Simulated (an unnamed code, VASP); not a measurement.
InSe in VASP and in the unnamed code

INCAR

```
SYSTEM = InSe
PREC     = Accurate       ! precision mode
ENCUT    = 520            ! plane-wave cutoff, eV
EDIFF    = 1E-7           ! SCF threshold, eV
ISMEAR   = 0              ! smearing method
SIGMA    = 0.05           ! smearing width, eV
LREAL    = .False.        ! projectors in reciprocal space
LASPH    = .True.         ! aspherical terms in the spheres
NELM     = 100            ! most SCF steps
ALGO     = Normal         ! electronic algorithm
ISIF     = 2              ! what is computed and relaxed
LWAVE    = .False.        ! write WAVECAR
LCHARG   = .False.        ! write CHGCAR
LDIPOL   = .True.       
IDIPOL   = 3            
DIPOL    = 0.5 0.5 0.412
GGA      = PE             ! functional
IVDW     = 12             ! dispersion correction
NBANDS   = 48             ! bands
```

The input KPOINTS:

```
Automatic mesh
0
Gamma
  9 9 1
  0 0 0
```

The input POSCAR:

```
InSe
1.0
    4.0266104108      0.0000000000      0.0000000000
   -2.0133052054      3.4871469069      0.0000000000
    0.0000000000      0.0000000000     28.2707105452
Se In
4 4
Direct
    0.0000000000      0.0000000000      0.1591753413
    0.0000000000      0.0000000000      0.3496677332
    0.0000000000      0.2222222222      0.4738244994
    0.0000000000      0.2222222222      0.6643168913
    0.6666666667      0.3333333333      0.2049979888
    0.6666666667      0.3333333333      0.3038451603
   -0.6666666667     -0.1111111111      0.5196471469
   -0.6666666667     -0.1111111111      0.6184943184
```

Input for the unnamed code:

```yaml
crystal:
  lattice:
    - [4.026610364, 0.0, 0.0]
    - [-2.013305182, 3.4871468663, 0.0]
    - [0.0, 0.0, 28.2707108021]
  atoms:
    - { symbol: Se, position: [0.0, 0.0, 0.1591753399] }
    - { symbol: In, position: [0.6666666667, 0.3333333333, 0.2049979895] }
    - { symbol: In, position: [0.6666666667, 0.3333333333, 0.3038451603] }
    - { symbol: Se, position: [0.0, 0.0, 0.3496677346] }
    - { symbol: Se, position: [0.0, 0.2222222222, 0.4738244997] }
    - { symbol: In, position: [-0.6666666667, -0.1111111111, 0.5196471493] }
    - { symbol: In, position: [-0.6666666667, -0.1111111111, 0.6184943201] }
    - { symbol: Se, position: [0.0, 0.2222222222, 0.6643168944] }
basis:
  ecutwfc: 420
kpoints:
  mp_grid: { grid: [9, 9, 1] }
hamiltonian:
  xc: pbe
  pseudopotentials: { kind: paw, paw: { folder: soft_1 } }
  dispersion: d3bj
scf:
  occupations: { method: gaussian, width: 0.05 }
output:
  forces: true
  eigenvalues: true
efield:
  axis: 3
  dipole_correction: true
  ramp_width: 0.04
```

Alike in both runs: task single point; functional PBE; dispersion D3(BJ); k mesh 9 × 9 × 1; occupations gaussian, width 0.05 eV; no spin polarisation.

|  | VASP | unnamed code |
| --- | --- | --- |
| version | VASP 6.6.1 | unnamed code |
| potentials or method | VASP PAW PBE potentials, release 64 (Se, In_d) | scalar-relativistic, plane waves, PAW |
| plane-wave cutoff (eV) | 520 | 420 |
| valence electrons in the cell | 76 | 116 |

The unnamed code gave:

```
gap on the k mesh at the Fermi level (eV) : 1.15
least direct gap on the mesh (eV)         : 1.20
rms of the force components (eV/Å)        : 0.015
```

Q: Which values does VASP return?

A: gap on the k mesh at the Fermi level (eV): 1.14; least direct gap on the mesh (eV): 1.19; rms of the force components (eV/Å): 0.015.

VASP's potentials hold 76 valence electrons a cell and the unnamed code's 116, so a difference there can come from the potentials and not from the codes.

Run times:

|  | VASP | unnamed code |
| --- | --- | --- |
| wall time | not given | 43 s |
| run on | 1 core | 4 threads |
| processor | Intel Xeon 8481C | Arm Neoverse V1 |
| launch command | `mpirun -np 1 vasp_std > vasp.out` | `dft run input.yaml --threads 4 --pin off --max-ram 12288MiB --backend cpu --events-out ev --progress --plain --runs-dir out` |

Each run was timed once on a shared host, so it is rough. A time includes anything else that the run computed. The unnamed code was a development build. These times show the scale of the cost.
